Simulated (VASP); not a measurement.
# Al2O (Fd-3m) in VASP: single point with PBE

Aim: the single point of Al2O with PBE.

Everything below comes from runs of VASP 6.6.1. Logs are shortened: lines on timing, memory, paths and dates and some standing lists are left out, and cuts for length are marked.

## 1. The cell of the first run

It takes space group Fd-3m (No. 227, cubic). The conventional cell has a = 7.255 Å, b = 7.255 Å, c = 7.255 Å, α = 90.00°, β = 90.00°, γ = 90.00°. Al (site symmetry -3m) has 6 Al at 2.57 Å and 6 O at 3.01 Å within 3.4 Å. Within 4.0 Å of O (site symmetry -43m) lie 12 Al at 3.01 Å and 4 O at 3.14 Å.

The cell was generated, and may not be a known phase.

## 2. Single point, PBE

The input, INCAR:

```
  ALGO = Normal
  EDIFF = 1E-6
  ENCUT = 600
  GGA = PE
  GGA_COMPAT = F
  ISIF = 2
  ISMEAR = 0
  LASPH = T
  LCHARG = T
  LELF = T
  LREAL = F
  LVHAR = T
  LWAVE = F
  NBANDS = 21
  NELM = 120
  PREC = Accurate
  SIGMA = 0.1
```

The input, KPOINTS:

```
k-points
0
Gamma
  4 4 4
```

The input, POSCAR:

```
Al2O
1.0
    0.0000000000      3.6274790373      3.6274790373
    3.6274790373      0.0000000000      3.6274790373
    3.6274790373      3.6274790373      0.0000000000
Al O
4 2
Direct
    0.6250000000      0.6250000000      0.1250000000
    0.6250000000      0.1250000000      0.6250000000
    0.1250000000      0.6250000000      0.6250000000
    0.6250000000      0.6250000000      0.6250000000
    0.2500000000      0.2500000000      0.2500000000
    0.0000000000      0.0000000000      0.0000000000
```

Potentials or basis: VASP PAW PBE potentials, release 64 (Al, O).

Started as:

```bash
$ cat potpaw_PBE.64/Al/POTCAR potpaw_PBE.64/O/POTCAR > POTCAR
$ mpirun -np 1 vasp_std > vasp.out
```

OUTCAR:

```text
EDIFF = 1E-6
   ENCUT = 600
   GGA = PE
   ISIF = 2
   ISMEAR = 0
   LASPH = T
   LREAL = F
   NELM = 120
   PREC = Accurate

 ion  position               nearest neighbor table
   1  0.625  0.625  0.125-   4 2.57   2 2.57   3 2.57   4 2.57   2 2.57   3 2.57
   2  0.625  0.125  0.625-   4 2.57   1 2.57   1 2.57   3 2.57   4 2.57   3 2.57
   3  0.125  0.625  0.625-   4 2.57   1 2.57   2 2.57   1 2.57   2 2.57   4 2.57
   4  0.625  0.625  0.625-   1 2.57   2 2.57   3 2.57   1 2.57   2 2.57   3 2.57
   5  0.250  0.250  0.250-
   6  0.000  0.000  0.000-

  LATTYP: Found a face centered cubic cell.
 ALAT       =     7.2549580746

  Lattice vectors:

 A1 = (   0.0000000000,   3.6274790373,   3.6274790373)
 A2 = (   3.6274790373,   0.0000000000,   3.6274790373)
 A3 = (   3.6274790373,   3.6274790373,   0.0000000000)

Analysis of symmetry for initial positions (statically):
=====================================================================
 Subroutine PRICEL returns:
 Original cell was already a primitive cell.

 Routine SETGRP: Setting up the symmetry group for a
 face centered cubic supercell.

 Subroutine GETGRP returns: Found 48 space group operations
 (whereof 24 operations were pure point group operations)
 out of a pool of 48 trial point group operations.

The static configuration has the point symmetry T_d .
 The point group associated with its full space group is O_h .

Analysis of symmetry for dynamics (positions and initial velocities):
=====================================================================
 Subroutine PRICEL returns:
 Original cell was already a primitive cell.

 Routine SETGRP: Setting up the symmetry group for a
 face centered cubic supercell.

 Subroutine GETGRP returns: Found 48 space group operations
 (whereof 24 operations were pure point group operations)
 out of a pool of 48 trial point group operations.

The dynamic configuration has the point symmetry T_d .
 The point group associated with its full space group is O_h .

 Subroutine INISYM returns: Found 48 space group operations
 (whereof 24 operations are pure point group operations),
 and found     1 'primitive' translations

----------------------------------------------------------------------------------------

                                     Primitive cell

  volume of cell :      95.4651

  direct lattice vectors                    reciprocal lattice vectors
     0.000000000  3.627479037  3.627479037    -0.137836772  0.137836772  0.137836772
     3.627479037  0.000000000  3.627479037     0.137836772 -0.137836772  0.137836772
     3.627479037  3.627479037  0.000000000     0.137836772  0.137836772 -0.137836772

  length of vectors
     5.130030052  5.130030052  5.130030052     0.238740292  0.238740292  0.238740292

  position of ions in fractional coordinates (direct lattice)
     0.625000000  0.625000000  0.125000000
     0.625000000  0.125000000  0.625000000
     0.125000000  0.625000000  0.625000000
     0.625000000  0.625000000  0.625000000
     0.250000000  0.250000000  0.250000000
     0.000000000  0.000000000  0.000000000

  ion indices of the primitive-cell ions
   primitive index   ion index
                 1           1
                 2           2
                 3           3
                 4           4
                 5           5
                 6           6

----------------------------------------------------------------------------------------

 KPOINTS: k-points

Automatic generation of k-mesh.
 Grid dimensions read from file:
 generate k-points for:    4    4    4

 Generating k-lattice:

  Cartesian coordinates                     Fractional coordinates (reciprocal lattice)
    -0.034459193  0.034459193  0.034459193     0.250000000  0.000000000  0.000000000
     0.034459193 -0.034459193  0.034459193     0.000000000  0.250000000  0.000000000
     0.034459193  0.034459193 -0.034459193     0.000000000  0.000000000  0.250000000

  Length of vectors
     0.059685073  0.059685073  0.059685073

  Shift w.r.t. Gamma in fractional coordinates (k-lattice)
     0.000000000  0.000000000  0.000000000

 Subroutine IBZKPT returns following result:
 ===========================================

 Found      8 irreducible k-points:

 Following reciprocal coordinates:
            Coordinates               Weight
  0.000000  0.000000  0.000000      1.000000
  0.250000  0.000000  0.000000      8.000000
  0.500000  0.000000  0.000000      4.000000
  0.250000  0.250000  0.000000      6.000000
  0.500000  0.250000  0.000000     24.000000
 -0.250000  0.250000  0.000000     12.000000
  0.500000  0.500000  0.000000      3.000000
 -0.250000  0.500000  0.250000      6.000000
   k-points           NKPTS =      8   k-points in BZ     NKDIM =      8   number of bands    NBANDS=     21
   number of dos      NEDOS =    301   number of ions     NIONS =      6
   total plane-waves  NPLWV =  74088
   dimension x,y,z NGX =    42 NGY =   42 NGZ =   42
   dimension x,y,z NGXF=    84 NGYF=   84 NGZF=   84
   ions per type =               4   2
   NGX,Y,Z   is equivalent  to a cutoff of  13.61, 13.61, 13.61 a.u.
   NGXF,Y,Z  is equivalent  to a cutoff of  27.22, 27.22, 27.22 a.u.
 SYSTEM =  unknown system
   PREC   = accura    normal or accurate (medium, high low for compatibility)
   ISTART =      0    job   : 0-new  1-cont  2-samecut
   ICHARG =      2    charge: 1-file 2-atom 10-const
   ISPIN  =      1    spin polarized calculation?
   LNONCOLLINEAR =      F non collinear calculations
   LSORBIT =      F    spin-orbit coupling
   LASPH  =      T    aspherical Exc in radial PAW
   ENCUT  =  600.0 eV  44.10 Ry    6.64 a.u.  10.25 10.25 10.25*2*pi/ulx,y,z
   NELM   =    120;   NELMIN=  2; NELMDL= -5     # of ELM steps
   EDIFF  = 0.1E-05   stopping-criterion for ELM
   LREAL  =      F    real-space projection
   EDIFFG = 0.1E-04   stopping-criterion for IOM
   NSW    =      0    number of steps for IOM
   IBRION =     -1    ionic relax: 0-MD 1-quasi-New 2-CG
   NFREE  =      0    steps in history (QN), initial steepest desc. (CG)
   ISIF   =      2    stress and relaxation
   ISYM   =      2    0-nonsym 1-usesym 2-fastsym
   POTIM  = 0.5000    time-step for ionic-motion
   TEBEG  =    0.0;   TEEND  =   0.0 temperature during run
   PSTRESS=    0.0 pullay stress
   NELECT =      24.0000    total number of electrons
   NUPDOWN=      -1.0000    fix difference up-down
   EMIN   =  10.00;   EMAX   =-10.00  energy-range for DOS
   EFERMI =   0.00;   METHOD = LEGACY
   ISMEAR =     0;   SIGMA  =   0.10  broadening in eV -4-tet -1-fermi 0-gaus
   EFERMI_NEDOS =   21; number of points for ismear=-14 and -15
   IALGO  =     38    algorithm
   IMIX   =      4    mixing-type and parameters
     AMIX     =   0.40;   BMIX     =  1.00
     AMIX_MAG =   1.60;   BMIX_MAG =  1.00
  volume/ion in A,a.u.               =      15.91       107.37
  Fermi-wavevector in a.u.,A,eV,Ry     =   1.033230  1.952522 14.525093  1.067564
  Thomas-Fermi vector in A             =   2.167467
   LORBIT       =      0    0 simple, 1 ext, 2 COOP (PROOUT), +10 PAW based schemes
   GGA     = PE    functional components
   LHFCALC =     F    Hartree Fock is set to
   AEXX    =    0.0000 exact exchange contribution
   IVDW    =     0    specifies the selected vdW correction
   LEPSILON=     F    determine dielectric tensor
   LRPA    =     F    only Hartree local field effects (RPA)
 non-spin polarized calculation
 Gauss-broadening in eV      SIGMA  =   0.10
  energy-cutoff  :      600.00
  volume of cell :       95.47
 maximum number of plane-waves:      3218
 NGX is ok and might be reduce to    42
   NGX = 21   NGY = 21   NGZ = 21

 number of electron      23.9999998 magnetization

 Free energy of the ion-electron system (eV)
  ---------------------------------------------------
  ext. energy  EPLUGINS =         0.00000000
  ---------------------------------------------------
  free energy    TOTEN  =       -21.49964783 eV

  energy without entropy =      -21.47535325  energy(sigma->0) =      -21.48750054

 E-fermi :   4.6712     XC(G=0):  -9.7333

 val. band max:        4.6421556623   @ k =   0.2500   0.0000   0.0000
 cond. band min:       4.8220032193   @ k =   0.2500   0.2500   0.0000
 fundamental gap:      0.1798475570
 Fermi energy:         4.6711689533

 k-point     1 :       0.0000    0.0000    0.0000
  band No.  band energies     occupation
      1     -11.6856      2.00000
      2     -11.0954      2.00000
      3      -4.1747      2.00000
      4       0.3980      2.00000
      5       2.0035      2.00000
      6       2.0035      2.00000
[... 13 lines left out ...]
     20      12.8392      0.00000
     21      12.8392      0.00000

 k-point     2 :       0.2500    0.0000    0.0000
  band No.  band energies     occupation
      1     -11.6069      2.00000
      2     -11.1493      2.00000
      3      -4.0456      2.00000
      4      -0.6509      2.00000
      5       1.4704      2.00000
      6       1.6273      2.00000
[... 13 lines left out ...]
     20      11.9672      0.00000
     21      12.4454      0.00000

 k-point     3 :       0.5000    0.0000    0.0000
  band No.  band energies     occupation
      1     -11.5016      2.00000
      2     -11.2288      2.00000
      3      -3.8598      2.00000
      4      -1.5473      2.00000
      5       1.6351      2.00000
      6       1.6351      2.00000
[... 13 lines left out ...]
     20      10.5245      0.00000
     21      10.9149      0.00000

 k-point     4 :       0.2500    0.2500    0.0000
  band No.  band energies     occupation
      1     -11.5787      2.00000
      2     -11.1697      2.00000
      3      -3.9361      2.00000
      4      -0.8884      2.00000
      5       0.7527      2.00000
      6       0.7527      2.00000
[... 13 lines left out ...]
     20      11.8917      0.00000
     21      12.7920      0.00000

 k-point     5 :       0.5000    0.2500    0.0000
  band No.  band energies     occupation
      1     -11.4598      2.00000
      2     -11.2632      2.00000
      3      -3.5761      2.00000
      4      -2.0374      2.00000
      5       0.6205      2.00000
      6       0.8673      2.00000
[... 13 lines left out ...]
     20      10.8375      0.00000
     21      11.8472      0.00000

 k-point     6 :      -0.2500    0.2500    0.0000
  band No.  band energies     occupation
      1     -11.5064      2.00000
      2     -11.2246      2.00000
      3      -3.7764      2.00000
      4      -1.6563      2.00000
      5       0.9956      2.00000
      6       1.2822      2.00000
[... 13 lines left out ...]
     20      11.8021      0.00000
     21      11.8905      0.00000

 k-point     7 :       0.5000    0.5000    0.0000
  band No.  band energies     occupation
      1     -11.3581      2.00000
      2     -11.3581      2.00000
      3      -2.8609      2.00000
      4      -2.8609      2.00000
      5       0.1992      2.00000
      6       0.1992      2.00000
[... 13 lines left out ...]
     20       9.1938      0.00000
     21      12.7183      0.00000

 k-point     8 :      -0.2500    0.5000    0.2500
  band No.  band energies     occupation
      1     -11.3574      2.00000
      2     -11.3574      2.00000
      3      -2.9363      2.00000
      4      -2.9363      2.00000
      5       0.7307      2.00000
      6       0.7307      2.00000
[... 13 lines left out ...]
     20      10.5173      0.00000
     21      12.7771      0.00000

------------------------ aborting loop because EDIFF is reached ----------------------------------------

  FORCE on cell =-STRESS in cart. coord.  units (eV):
  Direction    XX          YY          ZZ          XY          YZ          ZX
  --------------------------------------------------------------------------------------
  -------------------------------------------------------------------------------------
  Total       -0.0121334     -0.0121334     -0.0121334     -0.0000000     -0.0000000      0.0000000
  in kB       -0.2036325     -0.2036325     -0.2036325     -0.0000000     -0.0000000      0.0000000
  external PRESSURE =      -0.2036325 kB  Pullay stress =       0.0000000 kB

 VOLUME and BASIS-vectors are now :
 -----------------------------------------------------------------------------
  energy-cutoff  :      600.00
  volume of cell :       95.47
      direct lattice vectors                 reciprocal lattice vectors
     0.000000000  3.627479037  3.627479037    -0.137836772  0.137836772  0.137836772
     3.627479037  0.000000000  3.627479037     0.137836772 -0.137836772  0.137836772
     3.627479037  3.627479037  0.000000000     0.137836772  0.137836772 -0.137836772

 POSITION                                       TOTAL-FORCE (eV/Angst)
 -----------------------------------------------------------------------------------
      2.72061      2.72061      4.53435        -0.000000     -0.000000      0.000000
      2.72061      4.53435      2.72061        -0.000000     -0.000000      0.000000
      4.53435      2.72061      2.72061        -0.000000     -0.000000      0.000000
      4.53435      4.53435      4.53435        -0.000000     -0.000000      0.000000
      1.81374      1.81374      1.81374        -0.000000     -0.000000     -0.000000
      0.00000      0.00000      0.00000         0.000000      0.000000      0.000000
 -----------------------------------------------------------------------------------
    total drift:                               -0.000000     -0.000000      0.000000

  FREE ENERGIE OF THE ION-ELECTRON SYSTEM (eV)
  ---------------------------------------------------
  free  energy   TOTEN  =       -21.4996478316 eV

  energy  without entropy=      -21.4753532506  energy(sigma->0) =      -21.48750054
```

Run time: 41 s. Hardware: 1 thread of Intel Xeon 8481C, shared host; peak memory 0.24 GiB.

Results:

```yaml
Free_energy: -21.4996 eV
Pressure: 0.0 GPa
Band_gap_on_the_k_mesh: zero (bands 12 and 13 overlap by 0.96 eV)
```

Caveat: the k points lie up to 0.38 Å⁻¹ apart, too coarse for converged energies and pressures of a metal.

The gap in the log of VASP goes by the Fermi energy; the results here count the filled bands.